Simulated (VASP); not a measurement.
# Ti6GeN8 (a cell with a defect) in VASP: single point with LDA

Aim: the single point of Ti6GeN8 (a cell with a defect) with LDA.

Program: VASP 6.6.1. These are calculated values, not measurements. Logs are shortened: lines on timing, memory, paths and dates and some standing lists are left out, and cuts for length are marked.

**1. The cell of the first run**

The cell holds a defect, 15 atoms: a = 6.006 Å, b = 6.006 Å, c = 6.006 Å, α = 60.00°, β = 60.00°, γ = 60.00°.

**2. Single point, LDA**

Input file INCAR:

```
SYSTEM = Ti6GeN8
ALGO     = Normal         ! electronic algorithm
EDIFF    = 1E-6           ! SCF threshold, eV
ENCUT    = 520            ! plane-wave cutoff, eV
GGA      = CA             ! functional
GGA_COMPAT= .FALSE.      
ISIF     = 2              ! what is computed and relaxed
ISMEAR   = 1              ! smearing method
LASPH    = .TRUE.         ! aspherical terms in the spheres
LCHARG   = .FALSE.        ! write CHGCAR
LREAL    = .FALSE.        ! projectors in reciprocal space
LWAVE    = .FALSE.        ! write WAVECAR
NBANDS   = 76             ! bands
NELM     = 120            ! most SCF steps
PREC     = Accurate       ! precision mode
SIGMA    = 0.1            ! smearing width, eV
```

Input file KPOINTS:

```
k-points
0
G
  4 4 4
  0 0 0
```

Input file POSCAR:

```
Ti6GeN8
1.0
    0.0000000000      4.2465873500      4.2465873500
    4.2465873500      0.0000000000      4.2465873500
    4.2465873500      4.2465873500      0.0000000000
Ti N Ge
6 8 1
Direct
    0.0147668200     -0.0004416300     -0.0072663700
    0.0150222700      0.5229628400     -0.0167998300
    0.0149498300      0.5229713400      0.4788195800
    0.4788009500     -0.0312927300      0.0524617000
    0.4788422800     -0.0312519200      0.4999350100
    0.5000992000      0.5110989300     -0.0056669800
    0.2547304000      0.2620159400      0.2415686400
    0.2749336900      0.2528931500      0.7360877100
    0.2513646700      0.7479385400      0.2379035400
    0.2513758400      0.7479459600      0.7626689900
    0.7626823700      0.2602397400      0.2126145600
    0.7626540200      0.2602231800      0.7643252700
    0.7600019400      0.7476743100      0.2461175100
    0.7398681900      0.7709405400      0.7445659100
   -0.3516468000      0.2509594400      0.5503896500
```

Potentials or basis: VASP PAW LDA potentials, release 64 (Ti_sv, N, Ge_d).

Launch:

```sh
$ cat potpaw_LDA.64/Ti_sv/POTCAR potpaw_LDA.64/N/POTCAR potpaw_LDA.64/Ge_d/POTCAR > POTCAR
$ mpirun -np 1 vasp_std > vasp.out
```

OUTCAR:

```text
SYSTEM = Ti6GeN8
   EDIFF = 1E-6
   ENCUT = 520
   GGA = CA
   ISIF = 2
   ISMEAR = 1
   LASPH = .TRUE.
   LREAL = .FALSE.
   NELM = 120
   PREC = Accurate

 ion  position               nearest neighbor table
   1  0.015  1.000  0.993-  12 2.05  11 2.05  10 2.05   9 2.05  13 2.15   8 2.18   5 2.89   4 2.89
                             2 2.89   3 2.89
   2  0.015  0.523  0.983-  10 1.96  13 2.08   7 2.12  14 2.19  11 2.19   8 2.20   1 2.89   6 2.91

   3  0.015  0.523  0.479-   9 1.96  13 2.08   7 2.12  14 2.18  12 2.19   8 2.20   1 2.89   6 2.91

   4  0.479  0.969  0.052-   9 1.92  13 2.04   7 2.07  14 2.17   8 2.24  15 2.56   5 2.69   6 2.87
                             1 2.89
   5  0.479  0.969  0.500-  10 1.92  13 2.04   7 2.08  14 2.17   8 2.24  15 2.56   4 2.69   6 2.87
                             1 2.89
   6  0.500  0.511  0.994-  10 2.04   9 2.04  11 2.05  12 2.05   7 2.10  14 2.12   5 2.87   4 2.87
                             2 2.91   3 2.91
   7  0.255  0.262  0.242-   4 2.07   5 2.08   6 2.10   2 2.12   3 2.12
   8  0.275  0.253  0.736-  15 1.94   1 2.18   2 2.20   3 2.20   4 2.24   5 2.24
   9  0.251  0.748  0.238-   4 1.92   3 1.96   6 2.04   1 2.05
  10  0.251  0.748  0.763-   5 1.92   2 1.96   6 2.04   1 2.05
  11  0.763  0.260  0.213-  15 1.77   1 2.05   6 2.05   2 2.19
  12  0.763  0.260  0.764-  15 1.77   1 2.05   6 2.05   3 2.19
  13  0.760  0.748  0.246-   4 2.04   5 2.04   2 2.08   3 2.08   1 2.15
  14  0.740  0.771  0.745-   6 2.12   5 2.17   4 2.17   3 2.18   2 2.19
  15  0.648  0.251  0.550-  12 1.77  11 1.77   8 1.94   4 2.56   5 2.56

  LATTYP: Found a face centered cubic cell.
 ALAT       =     8.4931747000

  Lattice vectors:

 A1 = (   0.0000000000,   4.2465873500,   4.2465873500)
 A2 = (   4.2465873500,   0.0000000000,   4.2465873500)
 A3 = (   4.2465873500,   4.2465873500,   0.0000000000)

Analysis of symmetry for initial positions (statically):
=====================================================================
 Subroutine PRICEL returns:
 Original cell was already a primitive cell.

 Routine SETGRP: Setting up the symmetry group for a
 face centered cubic supercell.

 Subroutine GETGRP returns: Found  1 space group operations
 (whereof  1 operations were pure point group operations)
 out of a pool of 48 trial point group operations.

The static configuration has the point symmetry C_1 .

Analysis of symmetry for dynamics (positions and initial velocities):
=====================================================================
 Subroutine PRICEL returns:
 Original cell was already a primitive cell.

 Routine SETGRP: Setting up the symmetry group for a
 face centered cubic supercell.

 Subroutine GETGRP returns: Found  1 space group operations
 (whereof  1 operations were pure point group operations)
 out of a pool of 48 trial point group operations.

The dynamic configuration has the point symmetry C_1 .

 Subroutine INISYM returns: Found  1 space group operations
 (whereof  1 operations are pure point group operations),
 and found     1 'primitive' translations

----------------------------------------------------------------------------------------

                                     Primitive cell

  volume of cell :     153.1617

  direct lattice vectors                    reciprocal lattice vectors
     0.000000000  4.246587350  4.246587350    -0.117741603  0.117741603  0.117741603
     4.246587350  0.000000000  4.246587350     0.117741603 -0.117741603  0.117741603
     4.246587350  4.246587350  0.000000000     0.117741603  0.117741603 -0.117741603

  length of vectors
     6.005581424  6.005581424  6.005581424     0.203934438  0.203934438  0.203934438

  position of ions in fractional coordinates (direct lattice)
     0.014766820  0.999558370  0.992733630
     0.015022270  0.522962840  0.983200170
     0.014949830  0.522971340  0.478819580
     0.478800950  0.968707270  0.052461700
     0.478842280  0.968748080  0.499935010
     0.500099200  0.511098930  0.994333020
     0.254730400  0.262015940  0.241568640
     0.274933690  0.252893150  0.736087710
     0.251364670  0.747938540  0.237903540
     0.251375840  0.747945960  0.762668990
     0.762682370  0.260239740  0.212614560
     0.762654020  0.260223180  0.764325270
     0.760001940  0.747674310  0.246117510
     0.739868190  0.770940540  0.744565910
     0.648353200  0.250959440  0.550389650

  ion indices of the primitive-cell ions
   primitive index   ion index
                 1           1
                 2           2
                 3           3
                 4           4
                 5           5
                 6           6
                 7           7
                 8           8
                 9           9
                10          10
                11          11
                12          12
                13          13
                14          14
                15          15

----------------------------------------------------------------------------------------

 KPOINTS: k-points

Automatic generation of k-mesh.
 Grid dimensions read from file:
 generate k-points for:    4    4    4

 Generating k-lattice:

  Cartesian coordinates                     Fractional coordinates (reciprocal lattice)
    -0.029435401  0.029435401  0.029435401     0.250000000  0.000000000  0.000000000
     0.029435401 -0.029435401  0.029435401     0.000000000  0.250000000  0.000000000
     0.029435401  0.029435401 -0.029435401     0.000000000  0.000000000  0.250000000

  Length of vectors
     0.050983609  0.050983609  0.050983609

  Shift w.r.t. Gamma in fractional coordinates (k-lattice)
     0.000000000  0.000000000  0.000000000

 Subroutine IBZKPT returns following result:
 ===========================================

 Found     36 irreducible k-points:

 Following reciprocal coordinates:
            Coordinates               Weight
  0.000000  0.000000  0.000000      1.000000
  0.250000  0.000000  0.000000      2.000000
  0.000000  0.250000  0.000000      2.000000
  0.000000  0.000000  0.250000      2.000000
  0.250000  0.250000  0.250000      2.000000
  0.500000  0.000000  0.000000      1.000000
[... 16 lines left out ...]
  0.250000  0.500000  0.500000      2.000000
  0.500000  0.000000  0.250000      2.000000
 [... further k-points ...]
   k-points           NKPTS =     36   k-points in BZ     NKDIM =     36   number of bands    NBANDS=     76
   number of dos      NEDOS =    301   number of ions     NIONS =     15
   total plane-waves  NPLWV = 110592
   dimension x,y,z NGX =    48 NGY =   48 NGZ =   48
   dimension x,y,z NGXF=    96 NGYF=   96 NGZF=   96
   ions per type =               6   8   1
   NGX,Y,Z   is equivalent  to a cutoff of  13.29, 13.29, 13.29 a.u.
   NGXF,Y,Z  is equivalent  to a cutoff of  26.57, 26.57, 26.57 a.u.
 SYSTEM =  Ti6GeN8
   PREC   = accura    normal or accurate (medium, high low for compatibility)
   ISTART =      0    job   : 0-new  1-cont  2-samecut
   ICHARG =      2    charge: 1-file 2-atom 10-const
   ISPIN  =      1    spin polarized calculation?
   LNONCOLLINEAR =      F non collinear calculations
   LSORBIT =      F    spin-orbit coupling
   LASPH  =      T    aspherical Exc in radial PAW
   ENCUT  =  520.0 eV  38.22 Ry    6.18 a.u.  11.17 11.17 11.17*2*pi/ulx,y,z
   NELM   =    120;   NELMIN=  2; NELMDL= -5     # of ELM steps
   EDIFF  = 0.1E-05   stopping-criterion for ELM
   LREAL  =      F    real-space projection
   EDIFFG = 0.1E-04   stopping-criterion for IOM
   NSW    =      0    number of steps for IOM
   IBRION =     -1    ionic relax: 0-MD 1-quasi-New 2-CG
   NFREE  =      0    steps in history (QN), initial steepest desc. (CG)
   ISIF   =      2    stress and relaxation
   ISYM   =      2    0-nonsym 1-usesym 2-fastsym
   POTIM  = 0.5000    time-step for ionic-motion
   TEBEG  =    0.0;   TEEND  =   0.0 temperature during run
   PSTRESS=    0.0 pullay stress
   NELECT =     126.0000    total number of electrons
   NUPDOWN=      -1.0000    fix difference up-down
   EMIN   =  10.00;   EMAX   =-10.00  energy-range for DOS
   EFERMI =   0.00;   METHOD = LEGACY
   ISMEAR =     1;   SIGMA  =   0.10  broadening in eV -4-tet -1-fermi 0-gaus
   EFERMI_NEDOS =   21; number of points for ismear=-14 and -15
   IALGO  =     38    algorithm
   IMIX   =      4    mixing-type and parameters
     AMIX     =   0.40;   BMIX     =  1.00
     AMIX_MAG =   1.60;   BMIX_MAG =  1.00
  volume/ion in A,a.u.               =      10.21        68.91
  Fermi-wavevector in a.u.,A,eV,Ry     =   1.533963  2.898770 32.015097  2.353043
  Thomas-Fermi vector in A             =   2.640957
   LORBIT       =      0    0 simple, 1 ext, 2 COOP (PROOUT), +10 PAW based schemes
   GGA     = CA    functional components
   LHFCALC =     F    Hartree Fock is set to
   AEXX    =    0.0000 exact exchange contribution
   IVDW    =     0    specifies the selected vdW correction
   LEPSILON=     F    determine dielectric tensor
   LRPA    =     F    only Hartree local field effects (RPA)
 non-spin polarized calculation
 Methfessel and Paxton  Order N= 1 SIGMA  =   0.10
  energy-cutoff  :      520.00
  volume of cell :      153.16
 maximum number of plane-waves:      4156
 NGX is ok and might be reduce to    48
   NGX = 23   NGY = 23   NGZ = 23

 number of electron     126.0000009 magnetization

 Free energy of the ion-electron system (eV)
  ---------------------------------------------------
  ext. energy  EPLUGINS =         0.00000000
  ---------------------------------------------------
  free energy    TOTEN  =      -149.71530327 eV

  energy without entropy =     -149.71251304  energy(sigma->0) =     -149.71437320

 E-fermi :   9.2337     XC(G=0): -12.7615

 val. band max:        9.2302853524   @ k =   0.5000   0.0000   0.2500
 cond. band min:       9.2415701107   @ k =   0.2500   0.5000   0.0000
 fundamental gap:      0.0112847583
 Fermi energy:         9.2337218491

 k-point     1 :       0.0000    0.0000    0.0000
  band No.  band energies     occupation
      1     -47.7482      2.00000
      2     -47.6779      2.00000
      3     -47.6541      2.00000
      4     -47.6496      2.00000
      5     -47.5082      2.00000
      6     -47.4541      2.00000
[... 67 lines left out ...]
     74      11.4174      0.00000
     75      11.4668      0.00000

 k-point     2 :       0.2500    0.0000    0.0000
  band No.  band energies     occupation
      1     -47.7406      2.00000
      2     -47.6789      2.00000
      3     -47.6600      2.00000
      4     -47.6492      2.00000
      5     -47.5094      2.00000
      6     -47.4546      2.00000
[... 1708 lines left out ...]
 k-point    24 :       0.5000    0.0000    0.2500
  band No.  band energies     occupation
      1     -47.7286      2.00000
      2     -47.6847      2.00000
      3     -47.6630      2.00000
      4     -47.6503      2.00000
      5     -47.5099      2.00000
      6     -47.4564      2.00000
[... 67 lines left out ...]
     74      11.2894      0.00000
     75      11.3763      0.00000

 [... further k-points ...]

 [bands above 75 left out]

------------------------ aborting loop because EDIFF is reached ----------------------------------------

  FORCE on cell =-STRESS in cart. coord.  units (eV):
  Direction    XX          YY          ZZ          XY          YZ          ZX
  --------------------------------------------------------------------------------------
  -------------------------------------------------------------------------------------
  Total       -6.2537201     -6.2354804     -5.3327627      5.1157506     -0.3453102      0.3697628
  in kB      -65.4182379    -65.2274381    -55.7843869     53.5142900     -3.6121831      3.8679746
  external PRESSURE =     -62.1433543 kB  Pullay stress =       0.0000000 kB

 VOLUME and BASIS-vectors are now :
 -----------------------------------------------------------------------------
  energy-cutoff  :      520.00
  volume of cell :      153.16
      direct lattice vectors                 reciprocal lattice vectors
     0.000000000  4.246587350  4.246587350    -0.117741603  0.117741603  0.117741603
     4.246587350  0.000000000  4.246587350     0.117741603 -0.117741603  0.117741603
     4.246587350  4.246587350  0.000000000     0.117741603  0.117741603 -0.117741603

 POSITION                                       TOTAL-FORCE (eV/Angst)
 -----------------------------------------------------------------------------------
      8.46044      4.27844      4.30742         0.042214     -0.033630      0.013570
      6.39605      4.23904      2.28460         0.030833      0.028130      0.026878
      4.25419      2.09683      2.28433        -0.031722     -0.032168      0.035644
      4.33648      2.25605      6.14697        -0.038501     -0.016366     -0.013203
      6.23689      4.15646      6.14732         0.015818      0.037590     -0.008537
      6.39295      6.34624      4.29414        -0.031803      0.038095      0.028195
      2.13852      2.10758      2.19441        -0.019789      0.022112      0.175455
      4.19979      4.29339      2.24146        -0.070955      0.068048     -0.028644
      4.18646      2.07772      4.24363        -0.208559     -0.197336      0.020425
      6.41496      4.30623      4.24371         0.196643      0.208721      0.022363
      2.00802      4.14168      4.34393         0.071086     -0.037913     -0.044571
      4.35083      6.48445      4.34374         0.054605     -0.046987     -0.034177
      4.22022      4.27257      6.40248         0.017703     -0.016605      0.152850
      6.43573      6.30378      6.41578         0.024592     -0.025608     -0.208649
      3.40300      5.09057      3.81901        -0.052165      0.003918     -0.137599
 -----------------------------------------------------------------------------------
    total drift:                               -0.000150      0.000226     -0.001152

  FREE ENERGIE OF THE ION-ELECTRON SYSTEM (eV)
  ---------------------------------------------------
  free  energy   TOTEN  =      -149.7153032733 eV

  energy  without entropy=     -149.7125130427  energy(sigma->0) =     -149.71437320
```

Wall time 9.2 min (1 thread of Oxide Virtual Turin-like, shared host); peak memory 0.44 GiB.

What came out:

```yaml
Free_energy: -149.7153 eV
Pressure: -6.2 GPa
Largest_force: 0.288 eV/Å
Band_gap_on_the_k_mesh: zero (bands 63 and 64 overlap by 1.60 eV)
```

Forces on the atoms (eV/Å):
```
Ti   0.042 -0.034  0.014
Ti   0.031  0.028  0.027
Ti  -0.032 -0.032  0.036
Ti  -0.039 -0.016 -0.013
Ti   0.016  0.038 -0.009
Ti  -0.032  0.038  0.028
N   -0.020  0.022  0.175
N   -0.071  0.068 -0.029
N   -0.209 -0.197  0.020
N    0.197  0.209  0.022
N    0.071 -0.038 -0.045
N    0.055 -0.047 -0.034
N    0.018 -0.017  0.153
N    0.025 -0.026 -0.209
Ge  -0.052  0.004 -0.138
```

Levels at points of the mesh, in eV from the Fermi level:
```tsv
k point	band 61	band 62	band 63	band 64	band 65	band 66
(0.00, 0.00, 0.00)	-1.72	-1.57	-1.42	-1.36	0.22	0.36
(0.50, 0.00, 0.00)	-2.09	-0.04	0.10	0.14	0.32	0.50
(0.00, 0.50, 0.00)	-2.05	-0.23	0.05	0.13	0.47	0.56
(0.00, 0.00, 0.50)	-2.05	-0.41	-0.02	0.33	0.42	0.53
(0.50, 0.50, 0.50)	-2.05	-0.41	-0.02	0.33	0.42	0.53
(0.50, 0.50, 0.00)	-2.33	-1.47	-0.29	0.52	1.13	1.18
(0.00, 0.50, 0.50)	-2.28	-0.87	-0.60	0.60	0.86	1.02
(0.50, 0.00, 0.50)	-2.28	-0.87	-0.60	0.60	0.86	1.02
```
